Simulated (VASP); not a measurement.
# Mn in VASP: further runs

Mn is run at these levels: PBEsol; tasks: single point, relaxation of cell and atoms.

All numbers are computed with VASP 6.6.1; they aren't measurements. Logs are shortened: lines on timing, memory, paths and dates and some standing lists are left out, and cuts for length are marked.

### 1 The cell of the first run

Symmetry: Im-3m, No. 229, cubic system. The conventional cell has a = 2.749 Å, b = 2.749 Å, c = 2.749 Å, α = 90.00°, β = 90.00°, γ = 90.00°. Mn (site symmetry m-3m) has 14 Mn at 2.38 to 2.75 Å within 3.1 Å.

### 2 Single point, PBEsol

Contents of INCAR:

```
ALGO = Fast
EDIFF = 1E-7
ENCUT = 520
GGA = PS
ISIF = 2
ISMEAR = 0
LASPH = True
LCHARG = False
LREAL = False
LWAVE = False
NBANDS = 12
NELM = 100
PREC = Accurate
SIGMA = 0.1
```

Contents of KPOINTS:

```
k-points
0
Gamma
  28 28 28
```

Contents of POSCAR:

```
Mn
1.0
   -1.3744546688      1.3744546688      1.3744546688
    1.3744546688     -1.3744546688      1.3744546688
    1.3744546688      1.3744546688     -1.3744546688
Mn
1
Direct
    0.0000000000      0.0000000000      0.0000000000
```

Potentials or basis: VASP PAW PBE potentials, release 64 (Mn_pv).

On the command line:

```bash
$ cat potpaw_PBE.64/Mn_pv/POTCAR > POTCAR
$ mpirun -np 1 vasp_std > vasp.out
```

OUTCAR:

```text
EDIFF = 1E-7
   ENCUT = 520
   GGA = PS
   ISIF = 2
   ISMEAR = 0
   LASPH = True
   LREAL = False
   NELM = 100
   PREC = Accurate

 ion  position               nearest neighbor table
   1  0.000  0.000  0.000-

  LATTYP: Found a body centered cubic cell.
 ALAT       =     2.7489093376

  Lattice vectors:

 A1 = (  -1.3744546688,   1.3744546688,   1.3744546688)
 A2 = (   1.3744546688,  -1.3744546688,   1.3744546688)
 A3 = (   1.3744546688,   1.3744546688,  -1.3744546688)

Analysis of symmetry for initial positions (statically):
=====================================================================
 Subroutine PRICEL returns:
 Original cell was already a primitive cell.

 Routine SETGRP: Setting up the symmetry group for a
 body centered cubic supercell.

 Subroutine GETGRP returns: Found 48 space group operations
 (whereof 48 operations were pure point group operations)
 out of a pool of 48 trial point group operations.

The static configuration has the point symmetry O_h .

Analysis of symmetry for dynamics (positions and initial velocities):
=====================================================================
 Subroutine PRICEL returns:
 Original cell was already a primitive cell.

 Routine SETGRP: Setting up the symmetry group for a
 body centered cubic supercell.

 Subroutine GETGRP returns: Found 48 space group operations
 (whereof 48 operations were pure point group operations)
 out of a pool of 48 trial point group operations.

The dynamic configuration has the point symmetry O_h .

 Subroutine INISYM returns: Found 48 space group operations
 (whereof 48 operations are pure point group operations),
 and found     1 'primitive' translations

----------------------------------------------------------------------------------------

                                     Primitive cell

  volume of cell :      10.3861

  direct lattice vectors                    reciprocal lattice vectors
    -1.374454669  1.374454669  1.374454669     0.000000000  0.363780641  0.363780641
     1.374454669 -1.374454669  1.374454669     0.363780641  0.000000000  0.363780641
     1.374454669  1.374454669 -1.374454669     0.363780641  0.363780641  0.000000000

  length of vectors
     2.380625319  2.380625319  2.380625319     0.514463516  0.514463516  0.514463516

  position of ions in fractional coordinates (direct lattice)
     0.000000000  0.000000000  0.000000000
[... 77 lines left out ...]
   LREAL  =      F    real-space projection
   EDIFFG = 0.1E-05   stopping-criterion for IOM
   NSW    =      0    number of steps for IOM
   IBRION =     -1    ionic relax: 0-MD 1-quasi-New 2-CG
   NFREE  =      0    steps in history (QN), initial steepest desc. (CG)
   ISIF   =      2    stress and relaxation
   ISYM   =      2    0-nonsym 1-usesym 2-fastsym
   POTIM  = 0.5000    time-step for ionic-motion
   TEBEG  =    0.0;   TEEND  =   0.0 temperature during run
   PSTRESS=    0.0 pullay stress
   NELECT =      13.0000    total number of electrons
   NUPDOWN=      -1.0000    fix difference up-down
   EMIN   =  10.00;   EMAX   =-10.00  energy-range for DOS
   EFERMI =   0.00;   METHOD = LEGACY
   ISMEAR =     0;   SIGMA  =   0.10  broadening in eV -4-tet -1-fermi 0-gaus
   EFERMI_NEDOS =   21; number of points for ismear=-14 and -15
   IALGO  =     68    algorithm
   IMIX   =      4    mixing-type and parameters
     AMIX     =   0.40;   BMIX     =  1.00
     AMIX_MAG =   1.60;   BMIX_MAG =  1.00
  volume/ion in A,a.u.               =      10.39        70.09
  Fermi-wavevector in a.u.,A,eV,Ry     =   1.764299  3.334042 42.351550  3.112751
  Thomas-Fermi vector in A             =   2.832305
   LORBIT       =      0    0 simple, 1 ext, 2 COOP (PROOUT), +10 PAW based schemes
   GGA     = PS    functional components
   LHFCALC =     F    Hartree Fock is set to
   AEXX    =    0.0000 exact exchange contribution
   IVDW    =     0    specifies the selected vdW correction
   LEPSILON=     F    determine dielectric tensor
   LRPA    =     F    only Hartree local field effects (RPA)
 non-spin polarized calculation
 RMM-DIIS sequential band-by-band and
 Gauss-broadening in eV      SIGMA  =   0.10
  energy-cutoff  :      520.00
  volume of cell :       10.39
 maximum number of plane-waves:       321
 NGX is ok and might be reduce to    18
   NGX =  9   NGY =  9   NGZ =  9

 number of electron      12.9999978 magnetization

 Free energy of the ion-electron system (eV)
  ---------------------------------------------------
  ext. energy  EPLUGINS =         0.00000000
  ---------------------------------------------------
  free energy    TOTEN  =        -9.59197421 eV

  energy without entropy =       -9.58112495  energy(sigma->0) =       -9.58654958

 E-fermi :  11.1901     XC(G=0): -14.4020

 val. band max:       11.1887300611   @ k =   0.1786   0.0000   0.0000
 cond. band min:      11.1904197202   @ k =  -0.2857   0.5000   0.0714
 fundamental gap:      0.0016896591
 Fermi energy:        11.1900521088

 k-point     1 :       0.0000    0.0000    0.0000
  band No.  band energies     occupation
      1     -36.6615      2.00000
      2     -36.6615      2.00000
      3     -36.6615      2.00000
      4       2.3414      2.00000
      5       9.5157      2.00000
      6       9.5157      2.00000
      7       9.5157      2.00000
      8      11.5132      0.00000
      9      11.5132      0.00000
     10      35.1857      0.00000
     11      35.1857      0.00000
     12      35.1857      0.00000
[... 331 lines left out ...]
 k-point    24 :       0.3214    0.0357    0.0000
  band No.  band energies     occupation
      1     -37.3267      2.00000
      2     -36.8737      2.00000
      3     -36.6695      2.00000
      4       5.8174      2.00000
      5       8.3154      2.00000
      6       9.6606      2.00000
      7      11.3605      0.01593
      8      11.7506      0.00000
      9      12.2771      0.00000
     10      24.9031      0.00000
     11      30.6610      0.00000
     12      35.1058      0.00000

 [... further k-points ...]
[... 5 lines left out ...]
  --------------------------------------------------------------------------------------
  -------------------------------------------------------------------------------------
  Total       -0.0069032     -0.0069032     -0.0069032     -0.0000000      0.0000000     -0.0000000
  in kB       -1.0649097     -1.0649097     -1.0649097     -0.0000000      0.0000000     -0.0000000
  external PRESSURE =      -1.0649097 kB  Pullay stress =       0.0000000 kB

 VOLUME and BASIS-vectors are now :
 -----------------------------------------------------------------------------
  energy-cutoff  :      520.00
  volume of cell :       10.39
      direct lattice vectors                 reciprocal lattice vectors
    -1.374454669  1.374454669  1.374454669     0.000000000  0.363780641  0.363780641
     1.374454669 -1.374454669  1.374454669     0.363780641  0.000000000  0.363780641
     1.374454669  1.374454669 -1.374454669     0.363780641  0.363780641  0.000000000

 POSITION                                       TOTAL-FORCE (eV/Angst)
 -----------------------------------------------------------------------------------
      0.00000      0.00000      0.00000        -0.000000      0.000000      0.000000
 -----------------------------------------------------------------------------------
    total drift:                                0.000000      0.000000      0.000000

  FREE ENERGIE OF THE ION-ELECTRON SYSTEM (eV)
  ---------------------------------------------------
  free  energy   TOTEN  =        -9.5919742134 eV

  energy  without entropy=       -9.5811249529  energy(sigma->0) =       -9.58654958
```

OSZICAR:

```text
N       E                     dE             d eps       ncg     rms          rms(c)
DAV:   1     0.778770851916E+02    0.77877E+02   -0.76953E+03 15160   0.140E+03
DAV:   2    -0.100891086300E+02   -0.87966E+02   -0.84556E+02 15336   0.317E+02
DAV:   3    -0.114385011540E+02   -0.13494E+01   -0.13441E+01 16176   0.460E+01
DAV:   4    -0.114462815956E+02   -0.77804E-02   -0.77801E-02 16360   0.339E+00
DAV:   5    -0.114463757335E+02   -0.94138E-04   -0.94139E-04 16184   0.370E-01    0.149E+01
RMM:   6    -0.964645157606E+01    0.17999E+01   -0.43190E+00 17258   0.264E+01    0.168E+00
RMM:   7    -0.960621045237E+01    0.40241E-01   -0.82616E-02 17966   0.401E+00    0.899E-01
RMM:   8    -0.959261089214E+01    0.13600E-01   -0.97117E-03 17362   0.132E+00    0.271E-01
RMM:   9    -0.959195971746E+01    0.65117E-03   -0.25528E-03 17797   0.732E-01    0.298E-02
RMM:  10    -0.959197671814E+01   -0.17001E-04   -0.27240E-04 19658   0.236E-01    0.236E-02
RMM:  11    -0.959196956627E+01    0.71519E-05   -0.25029E-05 18965   0.699E-02    0.100E-02
RMM:  12    -0.959197407967E+01   -0.45134E-05   -0.77850E-06 20026   0.362E-02    0.551E-03
RMM:  13    -0.959197416539E+01   -0.85724E-07   -0.12519E-06 16121   0.130E-02    0.719E-03
RMM:  14    -0.959197421344E+01   -0.48050E-07   -0.24125E-07 12381   0.634E-03
   1 F= -.95919742E+01 E0= -.95865496E+01  d E =-.108493E-01
```

Run time: 46 s. Hardware: 1 thread of Intel Xeon 6975P-C (Granite Rapids), shared host; peak memory 0.19 GiB.

What came out:

```
Free energy : -9.5920 eV
Pressure    : -0.1 GPa
```

Levels at points of the mesh, in eV from the Fermi level:
| k point | band 4 | band 5 | band 6 | band 7 | band 8 | band 9 |
| --- | --- | --- | --- | --- | --- | --- |
| (0.00, 0.00, 0.00) | -8.85 | -1.67 | -1.67 | -1.67 | 0.32 | 0.32 |
| (0.50, 0.00, 0.00) | -5.20 | -3.21 | 0.33 | 0.64 | 0.68 | 2.05 |
| (0.50, 0.50, 0.50) | -5.08 | -5.08 | 1.66 | 1.66 | 1.66 | 10.85 |

Caveat: the PAW data sets were made with another functional, which shifts forces and pressure a little; the run has no spin polarisation.

### 3 Relaxation of cell and atoms, PBEsol

This run uses another cell than the first one, of 10.37 Å³/atom, 0.998 times its volume.

Contents of INCAR:

```
SYSTEM = Mn
ALGO = Fast ; EDIFF = 1E-6
EDIFFG = -0.01 ; ENCUT = 600
GGA = PS ; IBRION = 2
ISIF = 3 ; ISMEAR = 0
LASPH = .True. ; LCHARG = .False.
LREAL = .False. ; LWAVE = .False.
NELM = 100 ; NSW = 100
PREC = Accurate ; SIGMA = 0.1
```

Contents of KPOINTS:

```
k-points
0
Gamma
  28 28 28
  0 0 0
```

Contents of POSCAR:

```
Mn
1.0
   -1.3735263617      1.3735263617      1.3735263617
    1.3735263617     -1.3735263617      1.3735263617
    1.3735263617      1.3735263617     -1.3735263617
Mn
1
Direct
    0.0000000000      0.0000000000      0.0000000000
```

Potentials or basis: VASP PAW PBE potentials, release 64 (Mn_pv).

On the command line:

```bash
$ cat potpaw_PBE.64/Mn_pv/POTCAR > POTCAR
$ mpirun -np 1 vasp_std > vasp.out
```

OUTCAR:

```text
SYSTEM = Mn
   EDIFF = 1E-6
   EDIFFG = -0.01
   ENCUT = 600
   GGA = PS
   IBRION = 2
   ISIF = 3
   ISMEAR = 0
   LASPH = .True.
   LREAL = .False.
   NELM = 100
   NSW = 100
   PREC = Accurate

 ion  position               nearest neighbor table
   1  0.000  0.000  0.000-

  LATTYP: Found a body centered cubic cell.
 ALAT       =     2.7470527234

  Lattice vectors:

 A1 = (  -1.3735263617,   1.3735263617,   1.3735263617)
 A2 = (   1.3735263617,  -1.3735263617,   1.3735263617)
 A3 = (   1.3735263617,   1.3735263617,  -1.3735263617)

Analysis of symmetry for initial positions (statically):
=====================================================================
 Subroutine PRICEL returns:
 Original cell was already a primitive cell.

 Routine SETGRP: Setting up the symmetry group for a
 body centered cubic supercell.

 Subroutine GETGRP returns: Found 48 space group operations
 (whereof 48 operations were pure point group operations)
 out of a pool of 48 trial point group operations.

The static configuration has the point symmetry O_h .

Analysis of symmetry for dynamics (positions and initial velocities):
=====================================================================
 Subroutine PRICEL returns:
 Original cell was already a primitive cell.

 Routine SETGRP: Setting up the symmetry group for a
 body centered cubic supercell.

 Subroutine GETGRP returns: Found 48 space group operations
 (whereof 48 operations were pure point group operations)
 out of a pool of 48 trial point group operations.

The dynamic configuration has the point symmetry O_h .

 Subroutine INISYM returns: Found 48 space group operations
 (whereof 48 operations are pure point group operations),
 and found     1 'primitive' translations

----------------------------------------------------------------------------------------

                                     Primitive cell

  volume of cell :      10.3650

[... 107 lines left out ...]
  volume/ion in A,a.u.               =      10.37        69.95
  Fermi-wavevector in a.u.,A,eV,Ry     =   1.765491  3.336295 42.408816  3.116960
  Thomas-Fermi vector in A             =   2.833262
   LORBIT       =      0    0 simple, 1 ext, 2 COOP (PROOUT), +10 PAW based schemes
   GGA     = PS    functional components
   LHFCALC =     F    Hartree Fock is set to
   AEXX    =    0.0000 exact exchange contribution
   IVDW    =     0    specifies the selected vdW correction
   LEPSILON=     F    determine dielectric tensor
   LRPA    =     F    only Hartree local field effects (RPA)
 conjugate gradient relaxation of ions
 non-spin polarized calculation
 RMM-DIIS sequential band-by-band and
 Gauss-broadening in eV      SIGMA  =   0.10
  energy-cutoff  :      600.00
  volume of cell :       10.37
 maximum number of plane-waves:       370
   NGX =  9   NGY =  9   NGZ =  9

 number of electron      12.9999990 magnetization

 Free energy of the ion-electron system (eV)
  ---------------------------------------------------
  ext. energy  EPLUGINS =         0.00000000
  ---------------------------------------------------
  free energy    TOTEN  =        -9.59183856 eV

  energy without entropy =       -9.58102189  energy(sigma->0) =       -9.58643023

 E-fermi :  11.2212     XC(G=0): -14.4146

 val. band max:       11.2197080135   @ k =   0.1786   0.0000   0.0000
 cond. band min:      11.2215768700   @ k =  -0.2857   0.5000   0.0714
 fundamental gap:      0.0018688565
 Fermi energy:        11.2212364250

 k-point     1 :       0.0000    0.0000    0.0000
  band No.  band energies     occupation
      1     -36.6297      2.00000
      2     -36.6297      2.00000
      3     -36.6297      2.00000
      4       2.3619      2.00000
      5       9.5421      2.00000
      6       9.5421      2.00000
      7       9.5421      2.00000
      8      11.5451      0.00000
      9      11.5451      0.00000
     10      35.2326      0.00000
[... 287 lines left out ...]
 k-point    24 :       0.3214    0.0357    0.0000
  band No.  band energies     occupation
      1     -37.2993      2.00000
      2     -36.8431      2.00000
      3     -36.6377      2.00000
      4       5.8389      2.00000
      5       8.3381      2.00000
      6       9.6893      2.00000
      7      11.3923      0.01555
      8      11.7835      0.00000
      9      12.3116      0.00000
     10      24.9586      0.00000

 [... further k-points ...]
[... 5 lines left out ...]
  --------------------------------------------------------------------------------------
  -------------------------------------------------------------------------------------
  Total        0.0044930      0.0044930      0.0044930      0.0000000     -0.0000000      0.0000000
  in kB        0.6945019      0.6945019      0.6945019      0.0000000     -0.0000000      0.0000000
  external PRESSURE =       0.6945019 kB  Pullay stress =       0.0000000 kB

 VOLUME and BASIS-vectors are now :
 -----------------------------------------------------------------------------
  energy-cutoff  :      600.00
  volume of cell :       10.37
      direct lattice vectors                 reciprocal lattice vectors
    -1.373526362  1.373526362  1.373526362     0.000000000  0.364026504  0.364026504
     1.373526362 -1.373526362  1.373526362     0.364026504  0.000000000  0.364026504
     1.373526362  1.373526362 -1.373526362     0.364026504  0.364026504  0.000000000

 POSITION                                       TOTAL-FORCE (eV/Angst)
 -----------------------------------------------------------------------------------
      0.00000      0.00000      0.00000        -0.000000     -0.000000      0.000000
 -----------------------------------------------------------------------------------
    total drift:                                0.000000      0.000000      0.000000

  FREE ENERGIE OF THE ION-ELECTRON SYSTEM (eV)
  ---------------------------------------------------
  free  energy   TOTEN  =        -9.5918385619 eV

  energy  without entropy=       -9.5810218903  energy(sigma->0) =       -9.58643023

 reached required accuracy - stopping structural energy minimisation
```

OSZICAR:

```text
N       E                     dE             d eps       ncg     rms          rms(c)
DAV:   1     0.773310857806E+02    0.77331E+02   -0.88389E+03 12530   0.185E+03
DAV:   2    -0.102178448937E+02   -0.87549E+02   -0.84844E+02 12532   0.359E+02
DAV:   3    -0.114348665130E+02   -0.12170E+01   -0.12043E+01 13162   0.526E+01
DAV:   4    -0.114436077576E+02   -0.87412E-02   -0.87407E-02 13446   0.436E+00
DAV:   5    -0.114437484840E+02   -0.14073E-03   -0.14072E-03 13412   0.550E-01    0.149E+01
RMM:   6    -0.963371590118E+01    0.18100E+01   -0.72562E+00 12496   0.394E+01    0.164E+00
RMM:   7    -0.960394079114E+01    0.29775E-01   -0.22710E-01 12643   0.711E+00    0.878E-01
RMM:   8    -0.959253353602E+01    0.11407E-01   -0.26490E-02 12742   0.194E+00    0.287E-01
RMM:   9    -0.959179607361E+01    0.73746E-03   -0.53785E-03 12536   0.123E+00    0.339E-02
RMM:  10    -0.959184142297E+01   -0.45349E-04   -0.50048E-04 13849   0.369E-01    0.211E-02
RMM:  11    -0.959183589624E+01    0.55267E-05   -0.31143E-05 12915   0.921E-02    0.420E-03
RMM:  12    -0.959183789034E+01   -0.19941E-05   -0.64233E-06  9067   0.402E-02    0.371E-03
RMM:  13    -0.959183856186E+01   -0.67152E-06   -0.16318E-06  7285   0.222E-02
   1 F= -.95918386E+01 E0= -.95864302E+01  d E =-.959184E+01
```

CONTCAR:

```text
Mn
   1.00000000000000
    -1.3735263617000000    1.3735263617000000    1.3735263617000000
     1.3735263617000000   -1.3735263617000000    1.3735263617000000
     1.3735263617000000    1.3735263617000000   -1.3735263617000000
  Mn
     1
Direct
     0.0000000000000000    0.0000000000000000    0.0000000000000000

  0.00000000E+00  0.00000000E+00  0.00000000E+00
```

It took 52 s on 1 thread of Intel Xeon 6975P-C, shared host; peak memory 0.2 GiB.

Results:

| Quantity | Value |
| --- | --- |
| Free energy | -9.5918 eV |
| Pressure after relaxing | 0.1 GPa |

Final structure:
```yaml
crystal:
  lattice:
    - [-1.37353, 1.37353, 1.37353]
    - [1.37353, -1.37353, 1.37353]
    - [1.37353, 1.37353, -1.37353]
  atoms:
    - { symbol: Mn, position: [0.00000, 0.00000, 0.00000] }
```

Levels at points of the mesh, in eV from the Fermi level:
```tsv
k point	band 2	band 3	band 4	band 5	band 6	band 7	band 8	band 9	band 10
(0.00, 0.00, 0.00)	-47.85	-47.85	-8.86	-1.68	-1.68	-1.68	0.32	0.32	24.01
(0.50, 0.00, 0.00)	-48.13	-47.86	-5.21	-3.22	0.34	0.65	0.68	2.05	9.68
(0.50, 0.50, 0.50)	-48.45	-48.45	-5.10	-5.10	1.67	1.67	1.67	10.87	10.87
```

Caveat: the relaxation stopped at its first step, so nothing moved; the PAW data sets were made with another functional, which shifts forces and pressure a little; the run has no spin polarisation. Spin polarisation is off, so any magnetic state and its effect on volume and gap are missing.

(Part 1 of 2 ends here.)
